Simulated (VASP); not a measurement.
Al15N15O (a cell with a defect): single point with PBE

System: Al15N15O (a cell with a defect).

```
CELL_PARAMETERS angstrom
6.25951 0.00000 0.00000
-3.12976 5.42090 0.00000
0.00000 0.00000 10.03481
ATOMIC_POSITIONS crystal
Al 0.32781 0.17116 0.25158
Al 0.32751 0.17129 0.75080
Al 0.16319 0.33553 0.99934
Al 0.34519 0.68130 0.24460
Al 0.18090 0.85044 0.50224
Al 0.32896 0.65713 0.74961
Al 0.16730 0.83596 0.00061
Al 0.81746 0.15379 0.24435
Al 0.64861 0.31791 0.50205
Al 0.84156 0.16967 0.74973
Al 0.66280 0.33162 0.00060
Al 0.83503 0.66417 0.24682
Al 0.68819 0.81096 0.51637
Al 0.83862 0.66008 0.75278
Al 0.66726 0.83142 0.99454
O 0.32859 0.17040 0.43557
N 0.16098 0.33770 0.19846
N 0.32999 0.16871 0.94299
N 0.16638 0.33232 0.69692
N 0.42765 0.79831 0.42468
N 0.16812 0.83786 0.19056
N 0.33110 0.67045 0.94234
N 0.17236 0.83493 0.68868
N 0.69989 0.07066 0.42406
N 0.66110 0.33116 0.19052
N 0.82809 0.16755 0.94242
N 0.66378 0.32604 0.68856
N 0.84627 0.65263 0.43932
N 0.67240 0.82659 0.18215
N 0.83406 0.66465 0.94009
N 0.67199 0.82642 0.69839
```

```json
{"Program": "VASP 6.6.1", "Task": "single point", "Functional": "PBE", "Potentials or basis": "VASP PAW PBE potentials, release 64 (Al, O, N)", "Cutoff": "520 eV", "k mesh": "1 × 1 × 1, shifted", "Occupations": "gaussian, width 0.01 eV", "Spin": "no spin polarisation", "Dipole correction": "no", "Further INCAR settings": "LREAL = Auto; ALGO = Normal; EDIFF = 1e-06; NBANDS = 84"}
```

| Item | Value |
| --- | --- |
| Pressure | 0.1 GPa |
| Largest force | 0.264 eV/Å |
| Band gap on the k mesh | 2.56 eV |

Forces on the atoms (eV/Å):
```
Al   0.078 -0.047 -0.020
Al   0.109 -0.066  0.045
Al  -0.100  0.057  0.002
Al   0.098 -0.117 -0.048
Al  -0.176  0.003  0.005
Al   0.092 -0.096  0.012
Al  -0.111  0.088 -0.017
Al   0.149 -0.031 -0.053
Al  -0.089  0.144  0.016
Al   0.131 -0.035  0.003
Al  -0.135  0.044 -0.014
Al   0.103 -0.063  0.033
Al   0.135 -0.080  0.102
Al   0.149 -0.096 -0.017
Al  -0.132  0.071  0.033
O    0.136 -0.086 -0.015
N   -0.198  0.126  0.002
N    0.175 -0.098  0.036
N   -0.232  0.124 -0.016
N   -0.033 -0.097 -0.073
N   -0.172  0.077  0.029
N    0.194 -0.098 -0.023
N   -0.150  0.061  0.042
N    0.069  0.091  0.018
N   -0.149  0.101  0.026
N    0.193 -0.113 -0.026
N   -0.134  0.118  0.045
N    0.063 -0.031  0.015
N   -0.132  0.061 -0.047
N    0.207 -0.113  0.015
N   -0.138  0.100 -0.110
```

Stress tensor (GPa, compression positive):
```
-0.16 -2.73  0.92
-2.73 -3.33 -0.53
 0.92 -0.53  3.90
```

Levels at points of the mesh, in eV from the valence-band top:
```
           k point  band 61  band 62  band 63  band 64  band 65  band 66
(0.25, 0.25, 0.25)    -1.16    -1.06    -0.02     2.56     4.86     5.00
```

It took 12 min on 1 thread of Intel Xeon 8259CL (shared host), peak memory 0.48 GiB.

Caveat: the k points lie up to 0.58 Å⁻¹ apart.
